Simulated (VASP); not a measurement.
## CaSe: single point with LDA

CaSe:

```
CELL_PARAMETERS angstrom
4.03148 0.00000 0.00000
-2.01574 3.49137 0.00000
0.00000 0.00000 7.00954
ATOMIC_POSITIONS crystal
Ca 0.00000 0.00000 0.00000
Ca 0.00000 0.00000 0.50000
Se 0.33333 0.66667 0.25000
Se 0.66667 0.33333 0.75000
```

```yaml
Program: VASP 6.6.1
Task: single point
Functional: LDA
Potentials_or_basis: VASP PAW LDA potentials, release 64 (Ca_sv, Se)
Cutoff: 520 eV
k_mesh: 6 × 6 × 4
Occupations: fermi-dirac, width 0.02 eV
Spin: no spin polarisation
```

| Item | Value |
| --- | --- |
| Pressure | 0.3 GPa |
| Band gap on the k mesh | 1.89 eV (least direct gap 2.13 eV) |

Levels at points of the mesh, in eV from the valence-band top:
```
           k point  band 13  band 14  band 15  band 16  band 17  band 18  band 19  band 20
(0.00, 0.00, 0.00)    -1.24    -0.39     0.00     0.00     2.13     3.29     3.61     3.61
(0.50, 0.00, 0.00)    -1.99    -1.84    -1.42    -0.94     1.89     3.51     5.08     5.08
(0.00, 0.00, 0.50)    -0.73    -0.73    -0.73    -0.73     3.48     3.48     4.17     4.17
(0.50, 0.00, 0.50)    -1.57    -1.57    -1.19    -1.19     2.77     2.77     4.63     4.63
```

Run time: 98 s on 1 thread of Intel Xeon 8259CL, on a shared host, peak memory 0.17 GiB.

A k mesh can miss the band edges.
